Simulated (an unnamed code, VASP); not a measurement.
## Two plane-wave programs on MoS2

```xyz
6
Lattice="3.1610 0.0000 0.0000 -1.5805 2.7375 0.0000 0.0000 0.0000 12.2950" Properties=species:S:1:pos:R:3 pbc="T T T"
Mo    0.0000    1.8250    3.0737
Mo    1.5805    0.9125    9.2212
S     0.0000    1.8250    7.6572
S     1.5805    0.9125    1.5097
S     0.0000    1.8250   10.7853
S     1.5805    0.9125    4.6378
```

Alike in both runs: functional PBE; k mesh 12 × 12 × 3; no spin polarisation.

The unnamed code relaxed the structure, and its values are those at the end. VASP's run is a single point on that final structure, the one shown.

|  | VASP | unnamed code |
| --- | --- | --- |
| version | VASP 6.6.1 | unnamed code |
| potentials or method | VASP PAW PBE potentials, release 64 (Mo_sv, S) | scalar-relativistic, plane waves, PAW |
| plane-wave cutoff (eV) | 520 | 420 |
| occupations | gaussian, width 0.01 eV | fixed |
| valence electrons in the cell | 52 | 52 |

```csv
,VASP,unnamed code,unnamed code less VASP
gap on the k mesh at the Fermi level (eV),0.89,0.88,-0.015
least direct gap on the mesh (eV),1.68,1.67,-0.004
pressure (GPa),2.7,2.9,+0.14
rms of the force components (eV/Å),0.006,0.000,-0.0061
```

The unnamed code's warnings: stress scf threshold loose.

Time and hardware:

|  | unnamed code | VASP |
| --- | --- | --- |
| wall time | 13 s | not given |
| run on | 4 threads | 1 core |
| processor | Intel Xeon Platinum 8259CL (Skylake/Cascade Lake) | Intel Xeon Platinum 8488C (Sapphire Rapids) |
| launch command | `dft run input.yaml --threads 4 --pin off --max-ram 12288MiB --backend cpu --events-out ev --progress --plain --runs-dir out` | `mpirun -np 1 vasp_std > vasp.out` |

Each time is that of a single run on a host shared with other jobs, which can slow it. The unnamed code's time covers its whole relaxation, of 5 steps. The unnamed code was a development build.
